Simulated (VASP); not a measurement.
# PbS (Fm-3m) in VASP: further runs

The runs below take PbS through single point, with PBE, LDA, r2SCAN, HSE06.

Program: VASP 6.6.1. These are calculated values, not measurements. Logs are shortened: lines on timing, memory, paths and dates and some standing lists are left out, and cuts for length are marked.

### 1 The cell of the first run

It takes space group Fm-3m (No. 225, cubic). The conventional cell has a = 5.974 Å, b = 5.974 Å, c = 5.974 Å, α = 90.00°, β = 90.00°, γ = 90.00°. Pb (site symmetry m-3m) has 6 S at 2.99 Å within 3.9 Å. S (site symmetry m-3m) has 6 Pb at 2.99 Å within 3.9 Å.

### 2 Single point, PBE

Contents of INCAR:

```
SYSTEM = PbS
ALGO = Normal
EDIFF = 1E-6
ENCUT = 500
GGA = PE
GGA_COMPAT = .FALSE.
ISIF = 2
ISMEAR = 0
LASPH = .TRUE.
LCHARG = .TRUE.
LELF = .TRUE.
LREAL = .FALSE.
LVHAR = .TRUE.
LWAVE = .FALSE.
NBANDS = 17
NELM = 120
PREC = Accurate
SIGMA = 0.01
```

Contents of KPOINTS:

```
k-points
0
G
  4 4 4
  0 0 0
```

Contents of POSCAR:

```
PbS
1.0
    0.0000000000      2.9872326911      2.9872326911
    2.9872326911      0.0000000000      2.9872326911
    2.9872326911      2.9872326911      0.0000000000
Pb S
1 1
Direct
    0.0000000000      0.0000000000      0.0000000000
    0.5000000000      0.5000000000      0.5000000000
```

Potentials or basis: VASP PAW PBE potentials, release 64 (Pb_d, S).

Launch:

```
$ cat potpaw_PBE.64/Pb_d/POTCAR potpaw_PBE.64/S/POTCAR > POTCAR
$ mpirun -np 1 vasp_std > vasp.out
```

OUTCAR:

```text
SYSTEM = PbS
   EDIFF = 1E-6
   ENCUT = 500
   GGA = PE
   ISIF = 2
   ISMEAR = 0
   LASPH = .TRUE.
   LREAL = .FALSE.
   NELM = 120
   PREC = Accurate

 ion  position               nearest neighbor table
   1  0.000  0.000  0.000-   2 2.99   2 2.99   2 2.99   2 2.99   2 2.99   2 2.99
   2  0.500  0.500  0.500-   1 2.99   1 2.99   1 2.99   1 2.99   1 2.99   1 2.99

  LATTYP: Found a face centered cubic cell.
 ALAT       =     5.9744653822

  Lattice vectors:

 A1 = (   0.0000000000,   2.9872326911,   2.9872326911)
 A2 = (   2.9872326911,   0.0000000000,   2.9872326911)
 A3 = (   2.9872326911,   2.9872326911,   0.0000000000)

Analysis of symmetry for initial positions (statically):
=====================================================================
 Subroutine PRICEL returns:
 Original cell was already a primitive cell.

 Routine SETGRP: Setting up the symmetry group for a
 face centered cubic supercell.

 Subroutine GETGRP returns: Found 48 space group operations
 (whereof 48 operations were pure point group operations)
 out of a pool of 48 trial point group operations.

The static configuration has the point symmetry O_h .

Analysis of symmetry for dynamics (positions and initial velocities):
=====================================================================
 Subroutine PRICEL returns:
 Original cell was already a primitive cell.

 Routine SETGRP: Setting up the symmetry group for a
 face centered cubic supercell.

 Subroutine GETGRP returns: Found 48 space group operations
 (whereof 48 operations were pure point group operations)
 out of a pool of 48 trial point group operations.

The dynamic configuration has the point symmetry O_h .

 Subroutine INISYM returns: Found 48 space group operations
 (whereof 48 operations are pure point group operations),
 and found     1 'primitive' translations

----------------------------------------------------------------------------------------

                                     Primitive cell

  volume of cell :      53.3135

  direct lattice vectors                    reciprocal lattice vectors
     0.000000000  2.987232691  2.987232691    -0.167378993  0.167378993  0.167378993
     2.987232691  0.000000000  2.987232691     0.167378993 -0.167378993  0.167378993
     2.987232691  2.987232691  0.000000000     0.167378993  0.167378993 -0.167378993

  length of vectors
     4.224584986  4.224584986  4.224584986     0.289908920  0.289908920  0.289908920

  position of ions in fractional coordinates (direct lattice)
[... 62 lines left out ...]
   EDIFF  = 0.1E-05   stopping-criterion for ELM
   LREAL  =      F    real-space projection
   EDIFFG = 0.1E-04   stopping-criterion for IOM
   NSW    =      0    number of steps for IOM
   IBRION =     -1    ionic relax: 0-MD 1-quasi-New 2-CG
   NFREE  =      0    steps in history (QN), initial steepest desc. (CG)
   ISIF   =      2    stress and relaxation
   ISYM   =      2    0-nonsym 1-usesym 2-fastsym
   POTIM  = 0.5000    time-step for ionic-motion
   TEBEG  =    0.0;   TEEND  =   0.0 temperature during run
   PSTRESS=    0.0 pullay stress
   NELECT =      20.0000    total number of electrons
   NUPDOWN=      -1.0000    fix difference up-down
   EMIN   =  10.00;   EMAX   =-10.00  energy-range for DOS
   EFERMI =   0.00;   METHOD = LEGACY
   ISMEAR =     0;   SIGMA  =   0.01  broadening in eV -4-tet -1-fermi 0-gaus
   EFERMI_NEDOS =   21; number of points for ismear=-14 and -15
   IALGO  =     38    algorithm
   IMIX   =      4    mixing-type and parameters
     AMIX     =   0.40;   BMIX     =  1.00
     AMIX_MAG =   1.60;   BMIX_MAG =  1.00
  volume/ion in A,a.u.               =      26.66       179.89
  Fermi-wavevector in a.u.,A,eV,Ry     =   1.180699  2.231197 18.967196  1.394050
  Thomas-Fermi vector in A             =   2.316986
   LORBIT       =      0    0 simple, 1 ext, 2 COOP (PROOUT), +10 PAW based schemes
   GGA     = PE    functional components
   LHFCALC =     F    Hartree Fock is set to
   AEXX    =    0.0000 exact exchange contribution
   IVDW    =     0    specifies the selected vdW correction
   LEPSILON=     F    determine dielectric tensor
   LRPA    =     F    only Hartree local field effects (RPA)
 non-spin polarized calculation
 Gauss-broadening in eV      SIGMA  =   0.01
  energy-cutoff  :      500.00
  volume of cell :       53.31
 maximum number of plane-waves:      1363
 NGX is ok and might be reduce to    32
   NGX = 15   NGY = 15   NGZ = 15

 number of electron      20.0000001 magnetization

 Free energy of the ion-electron system (eV)
  ---------------------------------------------------
  ext. energy  EPLUGINS =         0.00000000
  ---------------------------------------------------
  free energy    TOTEN  =        -8.75381090 eV

  energy without entropy =       -8.75381090  energy(sigma->0) =       -8.75381090

 E-fermi :   5.6048     XC(G=0):  -9.5826

 val. band max:        5.5165231029   @ k =   0.5000   0.0000   0.0000
 cond. band min:       5.9572140986   @ k =   0.5000   0.0000   0.0000
 fundamental gap:      0.4406909956
 Fermi energy:         5.6047710702

 k-point     1 :       0.0000    0.0000    0.0000
  band No.  band energies     occupation
      1     -11.2500      2.00000
      2     -11.2500      2.00000
      3     -11.2500      2.00000
      4     -11.2332      2.00000
      5     -11.2332      2.00000
      6      -7.8646      2.00000
[... 137 lines left out ...]
      4     -11.2315      2.00000
      5     -11.1939      2.00000
      6      -6.2409      2.00000
[... 9 lines left out ...]
     16      17.4679      0.00000
     17      17.8089      0.00000

------------------------ aborting loop because EDIFF is reached ----------------------------------------

  FORCE on cell =-STRESS in cart. coord.  units (eV):
  Direction    XX          YY          ZZ          XY          YZ          ZX
  --------------------------------------------------------------------------------------
  -------------------------------------------------------------------------------------
  Total        0.3152258      0.3152258      0.3152258     -0.0000000      0.0000000     -0.0000000
  in kB        9.4731665      9.4731665      9.4731665     -0.0000000      0.0000000     -0.0000000
  external PRESSURE =       9.4731665 kB  Pullay stress =       0.0000000 kB

 VOLUME and BASIS-vectors are now :
 -----------------------------------------------------------------------------
  energy-cutoff  :      500.00
  volume of cell :       53.31
      direct lattice vectors                 reciprocal lattice vectors
     0.000000000  2.987232691  2.987232691    -0.167378993  0.167378993  0.167378993
     2.987232691  0.000000000  2.987232691     0.167378993 -0.167378993  0.167378993
     2.987232691  2.987232691  0.000000000     0.167378993  0.167378993 -0.167378993

 POSITION                                       TOTAL-FORCE (eV/Angst)
 -----------------------------------------------------------------------------------
      0.00000      0.00000      0.00000        -0.000000      0.000000      0.000000
      2.98723      2.98723      2.98723         0.000000      0.000000      0.000000
 -----------------------------------------------------------------------------------
    total drift:                                0.000000     -0.000000     -0.000000

  FREE ENERGIE OF THE ION-ELECTRON SYSTEM (eV)
  ---------------------------------------------------
  free  energy   TOTEN  =        -8.7538109033 eV

  energy  without entropy=       -8.7538109033  energy(sigma->0) =       -8.75381090
```

OSZICAR:

```text
N       E                     dE             d eps       ncg     rms          rms(c)
DAV:   1     0.153472891598E+03    0.15347E+03   -0.93359E+03   272   0.119E+03
DAV:   2     0.163870660728E+01   -0.15183E+03   -0.14717E+03   296   0.302E+02
DAV:   3    -0.901249812297E+01   -0.10651E+02   -0.10604E+02   369   0.846E+01
DAV:   4    -0.924688985077E+01   -0.23439E+00   -0.23422E+00   318   0.142E+01
DAV:   5    -0.925693447989E+01   -0.10045E-01   -0.10044E-01   404   0.272E+00    0.444E+00
DAV:   6    -0.874966237770E+01    0.50727E+00   -0.15286E+00   426   0.795E+00    0.316E+00
DAV:   7    -0.875055451229E+01   -0.89213E-03   -0.13883E-01   292   0.185E+00    0.184E+00
DAV:   8    -0.875407998438E+01   -0.35255E-02   -0.16447E-02   342   0.135E+00    0.303E-01
DAV:   9    -0.875360956820E+01    0.47042E-03   -0.36468E-03   405   0.495E-01    0.859E-02
DAV:  10    -0.875380411457E+01   -0.19455E-03   -0.38897E-04   333   0.110E-01    0.569E-02
DAV:  11    -0.875381012504E+01   -0.60105E-05   -0.53777E-05   348   0.783E-02    0.148E-02
DAV:  12    -0.875381090331E+01   -0.77827E-06   -0.40095E-06   358   0.227E-02
   1 F= -.87538109E+01 E0= -.87538109E+01  d E =-.531787E-37
```

stdout:

```text
POSCAR found type information on POSCAR PbS
 POSCAR found :  2 types and       2 ions
 scaLAPACK will be used
 LDA part: xc-table for (Slater+PW92), standard interpolation
 POSCAR, INCAR and KPOINTS ok, starting setup
 FFT: planning ... GRIDC
 FFT: planning ... GRID_SOFT
 FFT: planning ... GRID
 WAVECAR not read
 entering main loop
```

It took 7 s on 1 thread of Intel Xeon 6975P-C, shared host; peak memory 0.17 GiB.

Results:

| Item | Value |
| --- | --- |
| Free energy | -8.7538 eV |
| Pressure | 0.9 GPa |
| Band gap on the k mesh | 0.44 eV, direct |

Caveat: the k points lie up to 0.46 Å⁻¹ apart; spin-orbit coupling is left out, which moves the levels of the heavy elements.

### 3 Single point, LDA

Contents of INCAR:

```
PREC = Accurate
ENCUT = 500
EDIFF = 1E-6
ISMEAR = 0
SIGMA = 0.01
LREAL = False
LASPH = True
NELM = 120
ALGO = Normal
ISIF = 2
LWAVE = False
LCHARG = False
GGA = CA
NBANDS = 17
GGA_COMPAT = False
```

Contents of KPOINTS:

```
Automatic mesh
0
Gamma
  4 4 4
```

POSCAR is that of step 2.

Potentials or basis: VASP PAW LDA potentials, release 64 (Pb_d, S).

Launch:

```
$ cat potpaw_LDA.64/Pb_d/POTCAR potpaw_LDA.64/S/POTCAR > POTCAR
$ mpirun -np 1 vasp_std > vasp.out
```

It took 5.1 s on 1 thread of Intel Xeon 6975P-C, shared host; peak memory 0.15 GiB.

The run converged. Its results:

```yaml
Free_energy: -9.9468 eV
Pressure: -3.6 GPa
Band_gap_on_the_k_mesh: 0.28 eV, direct
```

Levels at points of the mesh, in eV from the valence-band top:
```csv
k point,band 6,band 7,band 8,band 9,band 10,band 11,band 12,band 13,band 14,band 15
"(0.00, 0.00, 0.00)",-13.36,-6.10,-2.04,-2.04,-2.04,5.03,5.03,5.03,6.72,6.72
"(0.50, 0.00, 0.00)",-12.12,-8.78,-1.65,-1.65,0.00,0.28,1.90,1.90,8.47,10.14
"(0.50, 0.50, 0.00)",-11.72,-7.23,-5.05,-3.30,-3.30,3.84,5.41,5.50,5.50,11.19
```

Caveat: the k points lie up to 0.46 Å⁻¹ apart; spin-orbit coupling is left out, which moves the levels of the heavy elements. A k mesh can miss the band edges.

### 4 Single point, r2SCAN

POSCAR is that of step 3.

Contents of INCAR.step1:

```
SYSTEM = PbS
  ALGO = Normal
  EDIFF = 1E-5
  ENCUT = 550
  GGA = PE
  GGA_COMPAT = .False.
  ISMEAR = 0
  LASPH = .True.
  LCHARG = .False.
  LREAL = .False.
  LWAVE = .True.
  NBANDS = 17
  NELM = 120
  PREC = Accurate
  SIGMA = 0.01
```

Contents of INCAR.step2:

```
SYSTEM = PbS
  ALGO = Normal
  EDIFF = 1E-6
  ENCUT = 550
  GGA_COMPAT = .False.
  ISIF = 2
  ISMEAR = 0
  ISTART = 1
  LASPH = .True.
  LCHARG = .False.
  LMIXTAU = .True.
  LREAL = .False.
  LWAVE = .False.
  METAGGA = R2SCAN
  NBANDS = 17
  NELM = 120
  PREC = Accurate
  SIGMA = 0.01
```

Contents of KPOINTS:

```
k-points
0
Gamma
  4 4 4
  0 0 0
```

Potentials or basis: VASP PAW PBE potentials, release 64 (Pb_d, S).

Launch:

```
$ cat potpaw_PBE.64/Pb_d/POTCAR potpaw_PBE.64/S/POTCAR > POTCAR
$ cp INCAR.step1 INCAR
$ mpirun -np 1 vasp_std > vasp.out
$ cp INCAR.step2 INCAR
$ mpirun -np 1 vasp_std > vasp.out
```

Wall time 34 s (1 thread of Intel Xeon 6975P-C, shared host); peak memory 0.19 GiB.

It converged, with:

* Free energy: -65.5992 eV
* Pressure: 0.1 GPa
* Band gap on the k mesh: 0.70 eV, direct

Levels at points of the mesh, in eV from the valence-band top:
```
           k point  band 6  band 7  band 8  band 9  band 10  band 11  band 12  band 13  band 14  band 15
(0.00, 0.00, 0.00)  -13.99   -6.13   -2.20   -2.20    -2.20     5.51     5.51     5.51     7.21     7.21
(0.50, 0.00, 0.00)  -12.79   -8.96   -1.81   -1.81     0.00     0.70     2.26     2.26     9.16    10.68
(0.50, 0.50, 0.00)  -12.37   -7.31   -5.17   -3.45    -3.45     4.26     5.95     6.03     6.03    11.71
```

Caveat: the k points lie up to 0.46 Å⁻¹ apart; the PAW data sets were made with another functional, which shifts forces and pressure a little; spin-orbit coupling is left out, which moves the levels of the heavy elements.

### 5 Single point, PBE

Contents of INCAR:

```
SYSTEM = PbS
PREC = Accurate
ENCUT = 500
EDIFF = 1E-6
ISMEAR = 0
SIGMA = 0.01
LREAL = .FALSE.
LASPH = .TRUE.
NELM = 120
ALGO = Normal
ISIF = 2
LWAVE = .FALSE.
LCHARG = .FALSE.
GGA = PE
NBANDS = 17
GGA_COMPAT = .FALSE.
```

Contents of KPOINTS:

```
regular mesh
0
G
  8 8 8
  0 0 0
```

POSCAR is that of step 4.

Launch:

```
$ cat potpaw_PBE.64/Pb_d/POTCAR potpaw_PBE.64/S/POTCAR > POTCAR
$ mpirun -np 1 vasp_std > vasp.out
```

It took 15 s on 1 thread of Intel Xeon 6975P-C, shared host; peak memory 0.18 GiB.

Results (log left out):

```
Free energy            : -8.7672 eV
Pressure               : 0.9 GPa
Band gap on the k mesh : 0.44 eV, direct
```

Levels at points of the mesh, in eV from the valence-band top:
```csv
k point,band 6,band 7,band 8,band 9,band 10,band 11,band 12,band 13,band 14,band 15
"(0.00, 0.00, 0.00)",-13.38,-6.05,-2.04,-2.04,-2.04,5.17,5.17,5.17,6.81,6.81
"(0.50, 0.00, 0.00)",-12.19,-8.70,-1.67,-1.67,0.00,0.44,2.03,2.03,8.66,10.18
"(0.50, 0.50, 0.00)",-11.80,-7.15,-4.99,-3.28,-3.28,3.98,5.53,5.62,5.62,11.18
```

Caveat: spin-orbit coupling is left out, which moves the levels of the heavy elements. A k mesh can miss the band edges.

(Part 1 of 2 ends here.)
